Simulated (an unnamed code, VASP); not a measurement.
# One calculation of TiO2, two programs

```
Ti O
1.0
     3.36712    0.00000    0.00000
     0.00000    3.36712    0.00000
     0.00000    0.00000    5.20532
Ti O
2 4
Direct
  0.50000 0.50000 0.50000
  0.00000 0.00000 0.00000
  0.00000 0.50000 0.66265
  0.50000 0.00000 0.83735
  0.50000 0.00000 0.33735
  0.00000 0.50000 0.16265
```

Alike in both runs: functional r2SCAN; k mesh 6 × 6 × 4; occupations gaussian, width 0.1 eV; no spin polarisation.

The unnamed code relaxed the structure, and its values are those at the end. VASP's run is a single point on that final structure, the one shown.

|  | VASP | unnamed code |
| --- | --- | --- |
| version | VASP 6.6.1 | unnamed code |
| potentials or method | VASP PAW PBE potentials, release 64 (Ti_sv, O) | scalar-relativistic, plane waves, PAW |
| plane-wave cutoff (eV) | 520 | 500 |
| valence electrons in the cell | 48 | 48 |

```csv
,VASP,unnamed code,unnamed code less VASP
gap on the k mesh at the Fermi level (eV),2.95,2.94,-0.016
least direct gap on the mesh (eV),2.98,2.97,-0.016
pressure (GPa),1.5,0.0,-1.53
rms of the force components (eV/Å),0.046,0.000,-0.0455
```

VASP's potentials were made for PBE, not for r2SCAN.

How long it took:

|  | unnamed code | VASP |
| --- | --- | --- |
| wall time | 26 s | not given |
| run on | 1 thread | 1 core |
| processor | Intel Xeon 6975P-C (Granite Rapids) | AMD EPYC 7R43 (Zen 3) |
| launch command | `dft run input.yaml --threads 1 --pin off --max-ram 2560MiB --backend cpu --events-out ev --progress --plain --runs-dir out` | `mpirun -np 1 vasp_std > vasp.out` |

Each time is that of a single run on a host shared with other jobs, which can slow it. The unnamed code's time covers its whole relaxation, of 7 steps. The unnamed code was a development build. These times show the scale of the cost.
